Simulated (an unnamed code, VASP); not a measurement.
**One calculation of SiC, two programs**

File INCAR:

```
PREC     = Accurate       # precision mode
ENCUT    = 520            # plane-wave cutoff, eV
EDIFF    = 1E-7           # SCF threshold, eV
ISMEAR   = 0              # smearing method
SIGMA    = 0.05           # smearing width, eV
LREAL    = F              # projectors in reciprocal space
LASPH    = T              # aspherical terms in the spheres
NELM     = 80             # most SCF steps
ALGO     = Normal         # electronic algorithm
ISIF     = 2              # what is computed and relaxed
LWAVE    = F              # write WAVECAR
LCHARG   = F              # write CHGCAR
IBRION   = 2              # ionic algorithm
NSW      = 50             # ionic steps
EDIFFG   = -0.01          # ionic threshold
```

File KPOINTS:

```
regular mesh
0
Gamma
  12 12 6
```

File POSCAR:

```
SiC
1.0
    2.9723772105      0.0000000000      0.0000000000
   -1.4861886053      2.5741541739      0.0000000000
    0.0000000000      0.0000000000      4.8786115994
Si C
2 2
Direct
    0.3333333333      0.6666666667      0.0046041256
    0.6666666667      0.3333333333      0.5046041256
    0.3333333333      0.6666666667      0.3803958744
    0.6666666667      0.3333333333      0.8803958744
```

Input for the unnamed code:

```yaml
crystal:
  lattice:
    - [2.9723772105, 0.0, 0.0]
    - [-1.4861886053, 2.5741541739, 0.0]
    - [0.0, 0.0, 4.8786115994]
  atoms:
    - { symbol: Si, position: [0.3333333333, 0.6666666667, 0.0046041256] }
    - { symbol: Si, position: [0.6666666667, 0.3333333333, 0.5046041256] }
    - { symbol: C, position: [0.3333333333, 0.6666666667, 0.3803958744] }
    - { symbol: C, position: [0.6666666667, 0.3333333333, 0.8803958744] }
basis:
  ecutwfc: 520.0
kpoints:
  mp_grid: { grid: [12, 12, 6] }
hamiltonian:
  xc: lda
  pseudopotentials: { kind: paw, paw: { folder: soft_1 } }
scf:
  occupations: { method: gaussian, width: 0.05 }
output:
  forces: true
  stress: true
  eigenvalues: true
relax:
  adjacent_minimum: "off"
  f_tol: 0.01
  max_steps: 30
```

Alike in both runs: task relaxation of the atoms; functional LDA; k mesh 12 × 12 × 6; occupations gaussian, width 0.05 eV; no spin polarisation.

|  | VASP | unnamed code |
| --- | --- | --- |
| version | VASP 6.6.1 | unnamed code |
| potentials or method | VASP PAW LDA potentials, release 64 (Si, C) | scalar-relativistic, plane waves, PAW |
| plane-wave cutoff (eV) | 520 | 520 |
| valence electrons in the cell | 16 | 16 |

The unnamed code gave:

| Property | Result |
| --- | --- |
| gap on the k mesh at the Fermi level, each at its own relaxed structure (eV) | 1.97 |

Problem. Estimate VASP's values.

Solution. gap on the k mesh at the Fermi level, each at its own relaxed structure (eV): 1.96.

The unnamed code warns that its potentials were made for another functional, while VASP's fit it. LDA's correlation is that of Perdew and Zunger in VASP and of Perdew and Wang (1992) in the unnamed code. The unnamed code's warnings: stress scf threshold loose.

How long it took:

|  | unnamed code | VASP |
| --- | --- | --- |
| wall time | 24 s | not given |
| run on | 1 thread | 1 core |
| processor | Arm Neoverse N1 | Intel Xeon Platinum 8488C (Sapphire Rapids) |
| launch command | `dft run input.yaml --threads 1 --pin off --max-ram 2048MiB --backend cpu --events-out ev --progress --plain --runs-dir out` | `mpirun -np 1 vasp_std > vasp.out` |

Each run was timed once on a host shared with other jobs, which can slow it. The unnamed code's time covers its whole relaxation, of 3 steps. The unnamed code was a development build.
